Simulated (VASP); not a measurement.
Input of a VASP 6.6.1 run:

File INCAR:

```
  PREC = Accurate
  ENCUT = 420
  EDIFF = 1E-6
  ISMEAR = 0
  SIGMA = 0.1
  LREAL = F
  LASPH = T
  NELM = 120
  ALGO = Normal
  ISIF = 2
  LWAVE = F
  LCHARG = T
  LDIPOL = T
  IDIPOL = 3
  DIPOL = 0.5 0.5 0.500
  GGA = PE
  LELF = T
  LVHAR = T
  LVACPOTAV = T
  NBANDS = 14
  GGA_COMPAT = F
  NELMDL = -8
```

The input KPOINTS:

```
regular mesh
0
Gamma
  6 4 1
```

The input POSCAR:

```
HfB
1.0
    3.2668330000      0.0000000000      0.0000000000
    0.0000000000      4.6200000000      0.0000000000
    0.0000000000      0.0000000000     14.0000000000
Hf B
1 1
Direct
    0.5000000000      0.5000000000      0.5000000000
    0.5000000000      0.0000000000      0.5000000000
```

Potentials or basis: VASP PAW PBE potentials, release 64 (Hf_pv, B).

Command:

```sh
$ cat potpaw_PBE.64/Hf_pv/POTCAR potpaw_PBE.64/B/POTCAR > POTCAR
$ mpirun -np 1 vasp_std > vasp.out
```

(1) Estimate the band gap on the k mesh.

## Answers

(1) zero (an odd number of electrons rules out a gap without spin polarisation).

Caveat: spin-orbit coupling is left out, which moves the levels of the heavy elements; an odd number of electrons without spin polarisation forces a metal; a magnetic or distorted state may lie lower.

Cost: the PBE single point behind this (2 atoms in its input) needed 37 s of wall time on one MPI rank of Intel Xeon 8481C. The host was shared, so the time is rough.
